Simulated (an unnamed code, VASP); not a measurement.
# AgC2 in VASP and in the unnamed code

```
Ag C
1.0
     2.74550    0.00000    0.00000
     0.00000    2.74550    0.00000
     0.00000    0.00000    8.46186
Ag C
2 4
Direct
  0.00000 0.50000 0.64447
  0.50000 0.00000 0.35553
  0.50000 0.00000 0.80164
  0.00000 0.50000 0.19836
  0.00000 0.50000 0.03681
  0.50000 0.00000 0.96319
```

Change from the starting cell: species swapped into the Ta2Se type (P4/nmm, No. 129).

Alike in both runs: functional PBE; k mesh 5 × 5 × 2; occupations gaussian, width 0.2 eV; no spin polarisation.

The unnamed code relaxed the structure, and its values are those at the end. VASP's run is a single point on that final structure, the one shown.

|  | VASP | unnamed code |
| --- | --- | --- |
| version | VASP 6.6.1 | unnamed code |
| potentials or method | VASP PAW PBE potentials, release 64 (Ag_sv_GW, C) | scalar-relativistic, plane waves, PAW |
| plane-wave cutoff (eV) | 700 | 420 |
| valence electrons in the cell | 54 | 54 |

The unnamed code gave:

* gap on the k mesh at the Fermi level (eV): none
* pressure (GPa): -0.6
* rms of the force components (eV/Å): 0.010

Question: Which values does VASP return?

Answer: gap on the k mesh at the Fermi level (eV): none; pressure (GPa): -0.6; rms of the force components (eV/Å): 0.030.

A gap of «none» marks a metal or a gap that the smearing closes.

The k mesh is coarse, so the values compare programs but aren't converged.

How long it took:

- unnamed code: 11 s of wall time on 1 thread of an AMD EPYC 9R45 (Zen 5), started by `dft run input.yaml --threads 1 --pin off --max-ram 2560MiB --backend cpu --events-out ev --progress --plain --runs-dir out`.

Each run was timed once on a shared host, so it is rough. The unnamed code's time covers its whole relaxation, of 16 steps. The unnamed code was a development build.
